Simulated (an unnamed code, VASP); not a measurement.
**Ru in VASP and in the unnamed code**

```
Ru
1.0
     4.28931    0.00000    0.00000
    -2.14466    3.71465    0.00000
     0.00000    0.00000    2.65223
Ru
3
Direct
  0.00000 0.00000 0.00000
  0.33333 0.66667 0.50000
  0.66667 0.33333 0.50000
```

Alike in both runs: task single point; functional r2SCAN; k mesh 6 × 6 × 6; occupations gaussian, width 0.1 eV; no spin polarisation.

|  | VASP | unnamed code |
| --- | --- | --- |
| version | VASP 6.6.1 | unnamed code |
| potentials or method | VASP PAW PBE potentials, release 64 (Ru_sv) | scalar-relativistic, plane waves, PAW |
| plane-wave cutoff (eV) | 620 | 500 |
| valence electrons in the cell | 48 | 48 |

```csv
,VASP,unnamed code,unnamed code less VASP
gap on the k mesh at the Fermi level (eV),none,none,-
pressure (GPa),-5.6,-5.7,-0.11
"traceless stress, the component that is largest in VASP (GPa)",4.56,4.54,-0.015
```

VASP's potentials were made for PBE, not for r2SCAN. A gap of «none» marks a metal or a gap that the smearing closes.

The k mesh is coarse, so the values compare programs but aren't converged.

Time and hardware:

|  | VASP | unnamed code |
| --- | --- | --- |
| wall time | not given | 2.2 s |
| run on | 1 core | 1 thread |
| processor | Intel Xeon 6975P-C (Granite Rapids) | Intel Xeon 6975P-C (Granite Rapids) |
| launch command | `mpirun -np 1 vasp_std > vasp.out` | `dft run input.yaml --threads 1 --pin off --max-ram 2560MiB --backend cpu --events-out ev --progress --plain --runs-dir out` |

Each time is that of a single run on a host shared with other jobs, which can slow it. A time includes anything else that the run computed. The unnamed code was a development build. These times show the scale of the cost.
